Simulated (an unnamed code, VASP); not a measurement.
# Two plane-wave programs on CeO2

```xyz
3
Lattice="-0.0123 2.7279 2.7012 2.7662 0.0111 2.6777 2.7609 2.6991 0.0165" Properties=species:S:1:pos:R:3 pbc="T T T"
Ce   -0.0143    0.0259    0.0181
O     1.4016    1.3672    1.3559
O     4.1275    4.0450    4.0214
```

Change from the starting cell: all atoms moved at random (sigma 0.03 Å), cell strained at random (1 %).

Alike in both runs: task single point; functional r2SCAN; k mesh 8 × 8 × 8; occupations gaussian, width 0.05 eV; no spin polarisation.

|  | VASP | unnamed code |
| --- | --- | --- |
| version | VASP 6.6.1 | unnamed code |
| potentials or method | VASP PAW PBE potentials, release 64 (Ce, O) | scalar-relativistic, plane waves, PAW |
| plane-wave cutoff (eV) | 520 | 500 |
| valence electrons in the cell | 24 | 24 |

```csv
,VASP,unnamed code,unnamed code less VASP
gap on the k mesh at the Fermi level (eV),2.12,2.16,+0.041
least direct gap on the mesh (eV),2.25,2.29,+0.040
pressure (GPa),0.0,0.2,+0.25
"traceless stress, the component that is largest in VASP (GPa)",-4.71,-4.74,-0.038
rms of the force components (eV/Å),0.217,0.215,-0.0011
```

VASP's potentials were made for PBE, not for r2SCAN. Atom by atom the forces differ by 0.003 eV/Å (rms over components).

Spin-orbit coupling is off throughout.

Run times:

- unnamed code: 24 s of wall time on 4 threads of an Arm Neoverse V2, started by `dft run input.yaml --threads 4 --pin off --max-ram 7168MiB --backend cpu --events-out ev --progress --plain --runs-dir out`.

Each run was timed once on a host shared with other jobs, which can slow it. A run may also have computed things that aren't shown. The unnamed code was a development build. These times show the scale of the cost.
